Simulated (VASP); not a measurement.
The system is InSe.

```
In Se
1.0
     5.82639   -2.05465    0.00000
     5.82639    2.05465    0.00000
    -1.72323    0.00000    4.77135
In Se
2 2
Cartesian
  10.2693 0.0000 0.2235
  -0.3398 0.0000 4.5479
  6.5489 0.0000 3.1918
  3.3807 0.0000 1.5795
```

* Program: VASP 6.6.1
* Task: relaxation of cell and atoms
* Functional: PBE
* Dispersion: D3(BJ)
* Potentials or basis: VASP PAW PBE potentials, release 64 (In_d, Se)
* Cutoff: 600 eV
* k mesh: 7 × 7 × 6
* Occupations: fermi-dirac, width 0.05 eV
* Spin: no spin polarisation

At the start: pressure -0.3 GPa; volume 28.56 Å³/atom.

Problem. Where does the relaxation end?

Solution. Over 36 steps the energy falls by 16.9 meV/atom and the volume is 25.90 Å³/atom (-9.3 %); space group C2/m (No. 12, to 0.1 Å) before and after.

Step by step:
```csv
step,energy change (eV),largest force (eV/Å),pressure (GPa),volume (Å³)
1,0.0000,0.2653,-0.28,114.24
2,-0.0077,0.1981,-0.26,113.42
3,-0.0110,0.3946,-0.08,110.98
4,-0.0133,0.2389,-0.15,111.95
5,-0.0181,0.2014,-0.08,111.39
6,-0.0293,0.0900,0.16,109.71
7,-0.0371,0.1380,0.78,106.38
8,-0.0426,0.1144,0.36,106.34
9,-0.0452,0.1145,-0.09,106.28
10,-0.0489,0.1000,-0.09,106.13
11,-0.0557,0.0645,-0.06,105.75
12,-0.0560,0.2305,0.01,104.91
13,-0.0580,0.1340,-0.02,105.33
14,-0.0597,0.0739,0.06,105.16
15,-0.0597,0.0769,0.09,105.14
16,-0.0608,0.0699,-0.06,105.33
17,-0.0615,0.0581,-0.34,105.67
18,-0.0621,0.0551,-0.32,105.54
19,-0.0634,0.0516,-0.18,105.16
20,-0.0642,0.0669,0.09,104.40
21,-0.0642,0.0619,0.03,104.54
22,-0.0647,0.0479,0.00,104.47
23,-0.0658,0.0292,-0.04,104.27
24,-0.0664,0.0800,-0.14,103.87
25,-0.0667,0.0702,-0.11,103.73
26,-0.0671,0.0402,0.04,103.32
27,-0.0671,0.0373,0.05,103.28
28,-0.0671,0.0315,0.07,103.20
29,-0.0671,0.0345,0.06,103.24
30,-0.0672,0.0357,0.05,103.26
31,-0.0673,0.0280,0.04,103.32
32,-0.0674,0.0269,-0.01,103.49
33,-0.0674,0.0287,-0.02,103.53
34,-0.0675,0.0221,-0.01,103.53
35,-0.0676,0.0110,0.03,103.52
36,-0.0676,0.0059,-0.01,103.60
```

Final structure:
```
In Se
1.0
     5.94261   -2.07135    0.10973
     5.94261    2.07135    0.10973
    -1.67261    0.00000    4.17733
In Se
2 2
Cartesian
  10.4839 0.0000 0.2810
  -0.2713 0.0000 4.1158
  6.7031 0.0000 2.7884
  3.5095 0.0000 1.6084
```

Run time: the PBE+D3(BJ) cell relaxation behind this (4 atoms in its input) took 63 min (wall time) on one MPI rank of Intel Xeon 6975P-C (Granite Rapids). The command was `mpirun -np 1 vasp_std > vasp.out`. The host was shared with other jobs.
